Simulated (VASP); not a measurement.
# MnB5 (P6/mmm) in VASP: a series of runs, part 2 of 2

VASP 6.6.1. The steps go on from the part before.

### Step 3. Single point, PBE, collinear spin, ferromagnetic start

This run uses another cell than the first one, of 6.58 Å³/atom.

Input file INCAR:

```
ALGO = Normal
EDIFF = 1E-6
ENCUT = 500
GGA = PE
GGA_COMPAT = False
ISIF = 2
ISMEAR = 0
ISPIN = 2
LASPH = True
LCHARG = False
LMAXMIX = 4
LORBIT = 11
LREAL = False
LWAVE = False
MAGMOM = 4 0 0 0 0 0
NBANDS = 27
NELM = 200
PREC = Accurate
SIGMA = 0.2
```

Input file KPOINTS:

```
k-points
0
Gamma
  5 5 3
```

Input file POSCAR:

```
MnB5
1.0
    3.3767456406      0.0000000000      0.0000000000
   -1.6883728203      2.9243475069      0.0000000000
    0.0000000000      0.0000000000      3.9977809598
Mn B
1 5
Direct
    0.0000000000      0.0000000000      0.5000000000
    0.3333333333      0.6666666667      0.7750952709
    0.3333333333      0.6666666667      0.2249047291
    0.6666666667      0.3333333333      0.2249047291
    0.6666666667      0.3333333333      0.7750952709
    0.0000000000      0.0000000000      0.0000000000
```

Potentials or basis: VASP PAW PBE potentials, release 64 (Mn_pv, B).

Started as:

```console
$ cat potpaw_PBE.64/Mn_pv/POTCAR potpaw_PBE.64/B/POTCAR > POTCAR
$ mpirun -np 1 vasp_std > vasp.out
```

OUTCAR:

```text
EDIFF = 1E-6
   ENCUT = 500
   GGA = PE
   ISIF = 2
   ISMEAR = 0
   ISPIN = 2
   LASPH = True
   LORBIT = 11
   LREAL = False
   NELM = 200
   PREC = Accurate

 ion  position               nearest neighbor table
   1  0.000  0.000  0.500-   6 2.00   6 2.00   4 2.24   5 2.24   2 2.24   3 2.24   4 2.24   5 2.24
                             2 2.24   3 2.24   4 2.24   5 2.24   2 2.24   3 2.24
   2  0.333  0.667  0.775-   3 1.80   5 1.95   5 1.95   5 1.95   6 2.15   6 2.15   6 2.15   1 2.24
                             1 2.24   1 2.24
   3  0.333  0.667  0.225-   2 1.80   4 1.95   4 1.95   4 1.95   6 2.15   6 2.15   6 2.15   1 2.24
                             1 2.24   1 2.24
   4  0.667  0.333  0.225-   5 1.80   3 1.95   3 1.95   3 1.95   6 2.15   6 2.15   6 2.15   1 2.24
                             1 2.24   1 2.24
   5  0.667  0.333  0.775-   4 1.80   2 1.95   2 1.95   2 1.95   6 2.15   6 2.15   6 2.15   1 2.24
                             1 2.24   1 2.24
   6  0.000  0.000  0.000-   1 2.00   1 2.00   3 2.15   4 2.15   5 2.15   2 2.15   4 2.15   5 2.15
                             2 2.15   3 2.15   4 2.15   5 2.15   2 2.15   3 2.15

  LATTYP: Found a hexagonal cell.
 ALAT       =     3.3767456406
 C/A-ratio  =     1.1839153390

  Lattice vectors:

 A1 = (   3.3767456406,   0.0000000000,   0.0000000000)
 A2 = (  -1.6883728203,   2.9243475069,   0.0000000000)
 A3 = (   0.0000000000,   0.0000000000,   3.9977809598)

Analysis of symmetry for initial positions (statically):
=====================================================================
 Subroutine PRICEL returns:
 Original cell was already a primitive cell.

 Routine SETGRP: Setting up the symmetry group for a
 hexagonal supercell.

 Subroutine GETGRP returns: Found 24 space group operations
 (whereof 24 operations were pure point group operations)
 out of a pool of 24 trial point group operations.

The static configuration has the point symmetry D_6h.

Analysis of symmetry for dynamics (positions and initial velocities):
=====================================================================
 Subroutine PRICEL returns:
 Original cell was already a primitive cell.

 Routine SETGRP: Setting up the symmetry group for a
 hexagonal supercell.

 Subroutine GETGRP returns: Found 24 space group operations
 (whereof 24 operations were pure point group operations)
 out of a pool of 24 trial point group operations.

The dynamic configuration has the point symmetry D_6h.

Analysis of structural, dynamic, and magnetic symmetry:
=====================================================================
 Subroutine PRICEL returns:
 Original cell was already a primitive cell.

 Routine SETGRP: Setting up the symmetry group for a
 hexagonal supercell.

 Subroutine GETGRP returns: Found 24 space group operations
 (whereof 24 operations were pure point group operations)
 out of a pool of 24 trial point group operations.

The overall configuration has the point symmetry D_6h.

 Subroutine INISYM returns: Found 24 space group operations
 (whereof 24 operations are pure point group operations),
 and found     1 'primitive' translations

----------------------------------------------------------------------------------------

                                     Primitive cell

  volume of cell :      39.4772

[... 89 lines left out ...]
   POTIM  = 0.5000    time-step for ionic-motion
   TEBEG  =    0.0;   TEEND  =   0.0 temperature during run
   PSTRESS=    0.0 pullay stress
   NELECT =      28.0000    total number of electrons
   NUPDOWN=      -1.0000    fix difference up-down
   EMIN   =  10.00;   EMAX   =-10.00  energy-range for DOS
   EFERMI =   0.00;   METHOD = LEGACY
   ISMEAR =     0;   SIGMA  =   0.20  broadening in eV -4-tet -1-fermi 0-gaus
   EFERMI_NEDOS =   21; number of points for ismear=-14 and -15
   IALGO  =     38    algorithm
   IMIX   =      4    mixing-type and parameters
     AMIX     =   0.40;   BMIX     =  1.00
     AMIX_MAG =   1.60;   BMIX_MAG =  1.00
  volume/ion in A,a.u.               =       6.58        44.40
  Fermi-wavevector in a.u.,A,eV,Ry     =   1.459975  2.758953 29.001183  2.131527
  Thomas-Fermi vector in A             =   2.576479
   LORBIT       =     11    0 simple, 1 ext, 2 COOP (PROOUT), +10 PAW based schemes
   GGA     = PE    functional components
   LHFCALC =     F    Hartree Fock is set to
   AEXX    =    0.0000 exact exchange contribution
   IVDW    =     0    specifies the selected vdW correction
   LEPSILON=     F    determine dielectric tensor
   LRPA    =     F    only Hartree local field effects (RPA)
 spin polarized calculation
 Gauss-broadening in eV      SIGMA  =   0.20
  energy-cutoff  :      500.00
  volume of cell :       39.48
 maximum number of plane-waves:      1012
 NGX is ok and might be reduce to    28

 number of electron      28.0000019 magnetization      -0.0014119

 number of electron      28.0000019 magnetization       0.0000909

 Free energy of the ion-electron system (eV)
  ---------------------------------------------------
  ext. energy  EPLUGINS =         0.00000000
  ---------------------------------------------------
  free energy    TOTEN  =       -38.84744156 eV

  energy without entropy =      -38.81737810  energy(sigma->0) =      -38.83240983

 E-fermi :  10.4992     XC(G=0): -13.3602

 val. band max:       10.4085075133   @ k =   0.2000   0.0000   0.3333
 cond. band min:      10.5936818164   @ k =   0.2000   0.0000   0.3333
 fundamental gap:      0.1851743031
 Fermi energy:        10.4991964699

 spin component 1

 k-point     1 :       0.0000    0.0000    0.0000
  band No.  band energies     occupation
      1     -38.0095      1.00000
      2     -37.5293      1.00000
      3     -37.5293      1.00000
      4      -6.5934      1.00000
      5       0.8304      1.00000
      6       1.7925      1.00000
[... 279 lines left out ...]
     25      21.0191      0.00000
     26      21.4165      0.00000
 Fermi energy:        10.4991964699

 spin component 2

 k-point     1 :       0.0000    0.0000    0.0000
  band No.  band energies     occupation
      1     -38.0093      1.00000
      2     -37.5292      1.00000
      3     -37.5292      1.00000
      4      -6.5935      1.00000
      5       0.8304      1.00000
      6       1.7925      1.00000
[... 279 lines left out ...]
     25      21.0191      0.00000
     26      21.4165      0.00000
 [bands above 26 left out]

------------------------ aborting loop because EDIFF is reached ----------------------------------------

  FORCE on cell =-STRESS in cart. coord.  units (eV):
  Direction    XX          YY          ZZ          XY          YZ          ZX
  --------------------------------------------------------------------------------------
  -------------------------------------------------------------------------------------
  Total       -0.0670105     -0.0670105     -0.0595998      0.0000000      0.0000000      0.0000000
  in kB       -2.7196147     -2.7196147     -2.4188495      0.0000000      0.0000000      0.0000000
  external PRESSURE =      -2.6193596 kB  Pullay stress =       0.0000000 kB

 VOLUME and BASIS-vectors are now :
 -----------------------------------------------------------------------------
  energy-cutoff  :      500.00
  volume of cell :       39.48
      direct lattice vectors                 reciprocal lattice vectors
     3.376745641  0.000000000  0.000000000     0.296143123  0.170978312  0.000000000
    -1.688372820  2.924347507  0.000000000     0.000000000  0.341956624  0.000000000
     0.000000000  0.000000000  3.997780960     0.000000000  0.000000000  0.250138767

 POSITION                                       TOTAL-FORCE (eV/Angst)
 -----------------------------------------------------------------------------------
      0.00000      0.00000      1.99889        -0.000000     -0.000000      0.000000
     -0.00000      1.94957      3.09866         0.000000      0.000000     -0.048201
     -0.00000      1.94957      0.89912        -0.000000      0.000000      0.048201
      1.68837      0.97478      0.89912        -0.000000     -0.000000      0.048201
      1.68837      0.97478      3.09866         0.000000     -0.000000     -0.048201
      0.00000      0.00000      0.00000        -0.000000     -0.000000      0.000000
 -----------------------------------------------------------------------------------
    total drift:                               -0.000000      0.000000      0.000000

  FREE ENERGIE OF THE ION-ELECTRON SYSTEM (eV)
  ---------------------------------------------------
  free  energy   TOTEN  =       -38.8474415587 eV

  energy  without entropy=      -38.8173781021  energy(sigma->0) =      -38.83240983

 total charge

# of ion       s       p       d       tot
------------------------------------------
    1        0.364   6.489   5.560  12.413
    2        0.657   1.169   0.000   1.825
    3        0.657   1.169   0.000   1.825
    4        0.657   1.169   0.000   1.825
    5        0.657   1.169   0.000   1.825
    6        0.657   1.033   0.000   1.690
--------------------------------------------------
tot          3.647  12.197   5.560  21.404

 magnetization (x)

# of ion       s       p       d       tot
------------------------------------------
    1        0.000   0.000   0.000   0.000
    2       -0.000  -0.000   0.000  -0.000
    3       -0.000  -0.000   0.000  -0.000
    4       -0.000  -0.000   0.000  -0.000
    5       -0.000  -0.000   0.000  -0.000
    6       -0.000  -0.000   0.000  -0.000
--------------------------------------------------
tot         -0.000  -0.000   0.000   0.000
```

It took 57 s on 1 thread of Intel Xeon (Emerald Rapids), shared host; peak memory 0.18 GiB.

What came out:

```
Free energy                                           : -38.8474 eV
Pressure                                              : -0.3 GPa
Largest force                                         : 0.048 eV/Å
Band gap on the k mesh                                : 0.19 eV
Net moment                                            : 0.00 μB per cell
Valence electrons inside the program's atomic spheres : Mn 12.41; B 1.82, 1.69 (each value once)
```

Forces in eV/Å, atoms in the order of the input:
```
Mn   0.000  0.000  0.000
B    0.000  0.000 -0.048
B    0.000  0.000  0.048
B    0.000  0.000  0.048
B    0.000  0.000 -0.048
B    0.000  0.000  0.000
```

Levels at points of the mesh, in eV from the valence-band top:
Spin up:
| k point | band 12 | band 13 | band 14 | band 15 | band 16 | band 17 |
| --- | --- | --- | --- | --- | --- | --- |
| (0.00, 0.00, 0.00) | -2.24 | -2.24 | -0.74 | 0.60 | 0.60 | 0.78 |
Spin down:
```
           k point  band 11  band 12  band 13  band 14  band 15  band 16  band 17  band 18
(0.00, 0.00, 0.00)    -2.28    -2.24    -2.24    -0.74     0.60     0.60     0.78     0.97
```

Caveat: the k points lie up to 0.52 Å⁻¹ apart; the moments typed at the start vanished in this run.

### Step 4. Single point, PBE, collinear spin, ferromagnetic start

This run uses another cell than the first one, of 9.82 Å³/atom.

Input file INCAR:

```
SYSTEM = MnB5
ALGO = Normal ; EDIFF = 1E-6
ENCUT = 500 ; GGA = PE
GGA_COMPAT = .FALSE. ; ISIF = 2
ISMEAR = 0 ; ISPIN = 2
LASPH = .TRUE. ; LCHARG = .FALSE.
LMAXMIX = 4 ; LORBIT = 11
LREAL = .FALSE. ; LWAVE = .FALSE.
MAGMOM = 4 0 0 0 0 0 ; NBANDS = 27
NELM = 200 ; PREC = Accurate
SIGMA = 0.2
```

Input file KPOINTS:

```
k-points
0
G
  6 6 3
  0 0 0
```

Input file POSCAR:

```
MnB5
1.0
    3.2497129543      0.0000000031      0.0000000000
   -1.6248564798      2.8143339719      0.0000000000
    0.0000000000      0.0000000000      6.4420385163
Mn B
1 5
Direct
    0.0000000000      0.0000000000      0.0000000000
    0.5000000000      0.0000000000      0.5000000000
    0.0000000000      0.5000000000      0.5000000000
    0.5000000000      0.5000000000      0.5000000000
    0.0000000000      0.0000000000      0.3092975617
    0.0000000000      0.0000000000      0.6907024383
```

Started as:

```console
$ cat potpaw_PBE.64/Mn_pv/POTCAR potpaw_PBE.64/B/POTCAR > POTCAR
$ mpirun -np 1 vasp_std > vasp.out
```

Wall time 1.7 min (1 thread of Intel Xeon 8481C, shared host); peak memory 0.2 GiB.

Results (log left out):

| Item | Value |
| --- | --- |
| Free energy | -36.0653 eV |
| Pressure | 8.2 GPa |
| Largest force | 1.132 eV/Å |
| Net moment | 3.61 μB per cell |
| Site moments | Mn +3.46; B +0.01, -0.04 (each value once) μB |
| Valence electrons inside the program's atomic spheres | Mn 11.57; B 2.17, 1.73 (each value once) |

Forces on the atoms (eV/Å):
```
Mn   0.000  0.000  0.000
B    0.000  0.000  0.000
B    0.000  0.000  0.000
B    0.000  0.000  0.000
B    0.000  0.000  1.132
B    0.000  0.000 -1.132
```

Stress tensor (GPa, compression positive):
```
 6.04  0.00  0.00
 0.00  6.04  0.00
 0.00  0.00 12.39
```

Levels at points of the mesh, in eV from the Fermi level:
Spin up:
| k point | band 13 | band 14 | band 15 | band 16 | band 17 | band 18 |
| --- | --- | --- | --- | --- | --- | --- |
| (0.00, 0.00, 0.00) | -2.06 | -2.06 | -1.08 | 0.99 | 3.30 | 3.30 |
| (0.50, 0.00, 0.00) | -2.19 | -1.55 | -0.65 | 0.40 | 0.76 | 1.07 |
Spin down:
```tsv
k point	band 8	band 9	band 10	band 11	band 12	band 13	band 14	band 15	band 16	band 17
(0.00, 0.00, 0.00)	-5.61	-5.61	-1.36	-0.89	0.77	0.77	0.99	1.14	1.14	3.42
(0.50, 0.00, 0.00)	-6.07	-6.02	-3.94	-0.59	-0.34	-0.15	0.69	1.25	2.13	2.33
```

Caveat: the k points lie up to 0.37 Å⁻¹ apart; a cell with one magnetic atom can't hold antiferromagnetic order, which such compounds often take; forces of over 1 eV/Å act on the atoms, so gaps and moduli don't describe the material at rest.

### Step 5. Single point, PBE, collinear spin, ferromagnetic start

This run uses another cell than the first one, of 6.56 Å³/atom.

Input file INCAR:

```
SYSTEM = MnB5
PREC = Accurate
ENCUT = 500
EDIFF = 1E-6
ISMEAR = 0
SIGMA = 0.2
LREAL = .FALSE.
LASPH = .TRUE.
NELM = 200
ALGO = Normal
ISIF = 2
LWAVE = .FALSE.
LCHARG = .FALSE.
ISPIN = 2
MAGMOM = 4 0 0 0 0 0
LORBIT = 11
LMAXMIX = 4
GGA = PE
NBANDS = 27
GGA_COMPAT = .FALSE.
```

Input file KPOINTS:

```
Automatic mesh
0
G
  5 5 5
  0 0 0
```

Input file POSCAR:

```
MnB5
1.0
    3.8897204105     -0.0000000027      0.0000000000
   -1.9448602029      3.3685966904      0.0000000000
    0.0000000000      0.0000000000      3.0019645182
Mn B
1 5
Direct
    0.0000000000      0.0000000000      0.0000000000
    0.3333333333      0.6666666667      0.0000000000
    0.6666666667      0.3333333333      0.0000000000
    0.5000000000      0.0000000000      0.5000000000
    0.5000000000      0.5000000000      0.5000000000
    0.0000000000      0.5000000000      0.5000000000
```

Potentials or basis: VASP PAW PBE potentials, release 64 (Mn_pv, B).

Started as:

```console
$ cat potpaw_PBE.64/Mn_pv/POTCAR potpaw_PBE.64/B/POTCAR > POTCAR
$ mpirun -np 1 vasp_std > vasp.out
```

OUTCAR:

```text
SYSTEM = MnB5
   PREC = Accurate
   ENCUT = 500
   EDIFF = 1E-6
   ISMEAR = 0
   LREAL = .FALSE.
   LASPH = .TRUE.
   NELM = 200
   ISIF = 2
   ISPIN = 2
   LORBIT = 11
   GGA = PE

 ion  position               nearest neighbor table
   1  0.000  0.000  0.000-   2 2.25   3 2.25   2 2.25   3 2.25   3 2.25   2 2.25   6 2.46   6 2.46
                             6 2.46   6 2.46   5 2.46   5 2.46   5 2.46   5 2.46   4 2.46   4 2.46
   2  0.333  0.667  0.000-   4 1.87   4 1.87   6 1.87   6 1.87   5 1.87   5 1.87   1 2.25   1 2.25
                             1 2.25
   3  0.667  0.333  0.000-   4 1.87   4 1.87   6 1.87   6 1.87   5 1.87   5 1.87   1 2.25   1 2.25
                             1 2.25
   4  0.500  0.000  0.500-   2 1.87   3 1.87   2 1.87   3 1.87   5 1.94   5 1.94   6 1.94   6 1.94
                             1 2.46   1 2.46   1 2.46   1 2.46
   5  0.500  0.500  0.500-   2 1.87   3 1.87   2 1.87   3 1.87   4 1.94   4 1.94   6 1.94   6 1.94
                             1 2.46   1 2.46   1 2.46   1 2.46
[... 1107 lines left out ...]
      0.97243      1.68430      1.50098         0.000000     -0.000000      0.000000
     -0.97243      1.68430      1.50098         0.000000     -0.000000      0.000000
 -----------------------------------------------------------------------------------
    total drift:                               -0.000000      0.000000      0.000000

  FREE ENERGIE OF THE ION-ELECTRON SYSTEM (eV)
  ---------------------------------------------------
  free  energy   TOTEN  =       -37.9093456921 eV

  energy  without entropy=      -37.8726668923  energy(sigma->0) =      -37.89100629

 total charge

# of ion       s       p       d       tot
------------------------------------------
    1        0.259   6.327   5.414  12.000
    2        0.662   1.262   0.000   1.924
    3        0.662   1.262   0.000   1.924
    4        0.634   1.208   0.000   1.842
    5        0.634   1.208   0.000   1.842
    6        0.634   1.208   0.000   1.842
--------------------------------------------------
tot          3.485  12.474   5.414  21.374

 magnetization (x)

# of ion       s       p       d       tot
------------------------------------------
    1        0.003   0.001   0.642   0.646
    2       -0.006  -0.015   0.000  -0.021
    3       -0.006  -0.015   0.000  -0.021
    4       -0.004  -0.005   0.000  -0.009
    5       -0.004  -0.005   0.000  -0.009
    6       -0.004  -0.005   0.000  -0.009
--------------------------------------------------
tot         -0.020  -0.045   0.642   0.577
```

OSZICAR:

```text
N       E                     dE             d eps       ncg     rms          rms(c)
DAV:   1     0.194809182654E+03    0.19481E+03   -0.13646E+04  1652   0.111E+03
DAV:   2    -0.321223253452E+02   -0.22693E+03   -0.21150E+03  1729   0.313E+02
DAV:   3    -0.438484413982E+02   -0.11726E+02   -0.11237E+02  1967   0.718E+01
DAV:   4    -0.440336289905E+02   -0.18519E+00   -0.18333E+00  1951   0.809E+00
DAV:   5    -0.440354105663E+02   -0.17816E-02   -0.17797E-02  1928   0.837E-01    0.337E+01
DAV:   6    -0.755660693138E+02   -0.31531E+02   -0.19413E+02  1760   0.104E+02    0.742E+01
DAV:   7    -0.381339810985E+02    0.37432E+02   -0.77218E+01  1747   0.105E+02    0.117E+01
DAV:   8    -0.379289665888E+02    0.20501E+00   -0.88562E+00  1918   0.189E+01    0.373E+00
DAV:   9    -0.379059326063E+02    0.23034E-01   -0.46536E-01  1856   0.479E+00    0.190E+00
DAV:  10    -0.379079013737E+02   -0.19688E-02   -0.30037E-02  2002   0.105E+00    0.915E-01
DAV:  11    -0.379080885028E+02   -0.18713E-03   -0.16571E-02  1895   0.769E-01    0.269E-01
DAV:  12    -0.379088078322E+02   -0.71933E-03   -0.17928E-03  1906   0.240E-01    0.186E-01
DAV:  13    -0.379092021335E+02   -0.39430E-03   -0.15069E-03  2048   0.208E-01    0.111E-01
DAV:  14    -0.379093174810E+02   -0.11535E-03   -0.43178E-04  1925   0.125E-01    0.610E-02
DAV:  15    -0.379093420772E+02   -0.24596E-04   -0.10414E-04  1971   0.532E-02    0.354E-02
DAV:  16    -0.379093452892E+02   -0.32120E-05   -0.14611E-05  1953   0.203E-02    0.212E-02
DAV:  17    -0.379093456052E+02   -0.31607E-06   -0.12022E-05  1283   0.187E-02    0.528E-03
DAV:  18    -0.379093456921E+02   -0.86895E-07   -0.82638E-07   966   0.753E-03
   1 F= -.37909346E+02 E0= -.37891006E+02  d E =-.366788E-01  mag=     0.5381
```

stdout:

```text
POSCAR found type information on POSCAR MnB
 POSCAR found :  2 types and       6 ions
 scaLAPACK will be used
 LDA part: xc-table for (Slater+PW92), standard interpolation
 POSCAR, INCAR and KPOINTS ok, starting setup
 FFT: planning ... GRIDC
 FFT: planning ... GRID_SOFT
 FFT: planning ... GRID
 WAVECAR not read
 entering main loop
```

Run time: 53 s. Hardware: 1 thread of Intel Xeon 8481C, shared host; peak memory 0.17 GiB.

What came out:

| Item | Value |
| --- | --- |
| Free energy | -37.9093 eV |
| Pressure | 0.0 GPa |
| Net moment | 0.54 μB per cell |
| Site moments | Mn +0.65; B -0.02, -0.01 (each value once) μB |
| Valence electrons inside the program's atomic spheres | Mn 12.00; B 1.92, 1.84 (each value once) |

Stress tensor (GPa, compression positive):
```
 0.00  0.00  0.00
 0.00  0.00  0.00
 0.00  0.00 -0.10
```

Levels at points of the mesh, in eV from the Fermi level:
Spin up:
```csv
k point,band 12,band 13,band 14,band 15,band 16,band 17
"(0.00, 0.00, 0.00)",-1.36,-1.36,0.60,0.60,1.11,1.25
```
Spin down:
```tsv
k point	band 10	band 11	band 12	band 13	band 14	band 15	band 16	band 17	band 18	band 19
(0.00, 0.00, 0.00)	-6.41	-4.00	-0.89	-0.89	1.10	1.10	1.10	1.42	2.50	2.50
```

Caveat: the k points lie up to 0.42 Å⁻¹ apart; a cell with one magnetic atom can't hold antiferromagnetic order, which such compounds often take.

The gap in the log of VASP goes by the Fermi energy; the results here count the filled bands.